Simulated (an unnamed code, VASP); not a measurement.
# WC in VASP and in the unnamed code

Contents of INCAR:

```
ALGO = Normal
EDIFF = 1E-6
ENCUT = 520
GGA = PS
ISIF = 2
ISMEAR = 0
LASPH = T
LCHARG = T
LELF = T
LREAL = F
LVHAR = T
LWAVE = F
NBANDS = 16
NELM = 60
PREC = Accurate
SIGMA = 0.15
```

Contents of KPOINTS:

```
k-points
0
Gamma
  24 24 22
```

POSCAR

```
WC
1.0
    2.8984136670      0.0000000000      0.0000000000
   -1.4492068335      2.5100998663      0.0000000000
    0.0000000000      0.0000000000      2.8276119036
W C
1 1
Direct
   -0.0013014220     -0.0026028441      0.0000000000
    0.6865861928      0.3731723857      0.5000000000
```

Input for the unnamed code:

```yaml
crystal:
  lattice:
    - [2.898413667, 0.0, 0.0]
    - [-1.4492068335, 2.5100998663, 0.0]
    - [0.0, 0.0, 2.8276119036]
  atoms:
    - { symbol: W, position: [-0.001301422, -0.0026028441, 0.0] }
    - { symbol: C, position: [0.6865861928, 0.3731723857, 0.5] }
basis:
  ecutwfc: 420
kpoints:
  mp_grid: { grid: [24, 24, 22] }
hamiltonian:
  xc: pbesol
scf:
  occupations: { method: gaussian, width: 0.15 }
output:
  forces: true
  stress: true
  eigenvalues: true
```

Change from the starting cell: mode 5 (621.9 1/cm) frozen in, largest displacement +0.100 Å.

Alike in both runs: task single point; functional PBEsol; k mesh 24 × 24 × 22; occupations gaussian, width 0.15 eV; no spin polarisation.

|  | VASP | unnamed code |
| --- | --- | --- |
| version | VASP 6.6.1 | unnamed code |
| potentials or method | VASP PAW PBE potentials, release 64 (W_sv, C) | scalar-relativistic, plane waves, PAW |
| plane-wave cutoff (eV) | 520 | 420 |
| valence electrons in the cell | 18 | 18 |

|  | VASP | unnamed code | unnamed code less VASP |
| --- | --- | --- | --- |
| gap on the k mesh at the Fermi level (eV) | none | none | - |
| pressure (GPa) | 3.2 | 1.9 | -1.30 |
| traceless stress, the component that is largest in VASP (GPa) | -5.39 | -5.15 | +0.241 |
| rms of the force components (eV/Å) | 1.057 | 1.050 | -0.0073 |

VASP's potentials were made for PBE, not for PBEsol. Atom by atom the forces differ by 0.007 eV/Å (rms over components). A gap of «none» marks a metal or a gap that the smearing closes. The functional is the same, so the differences come from potentials, cutoffs and numerics.

Spin-orbit coupling is off throughout.

Cost of the runs:

|  | VASP | unnamed code |
| --- | --- | --- |
| wall time | not given | 24 s |
| run on | 1 core | 2 threads |
| processor | Intel Xeon Platinum 8488C (Sapphire Rapids) | Intel Xeon Platinum 8259CL (Skylake/Cascade Lake) |
| launch command | `mpirun -np 1 vasp_std > vasp.out` | `dft run input.yaml --threads 2 --pin off --max-ram 5120MiB --backend cpu --events-out ev --progress --plain --runs-dir out` |

Each time is that of a single run on a shared host, so it is rough. A run may also have computed things that aren't shown. The unnamed code was a development build.
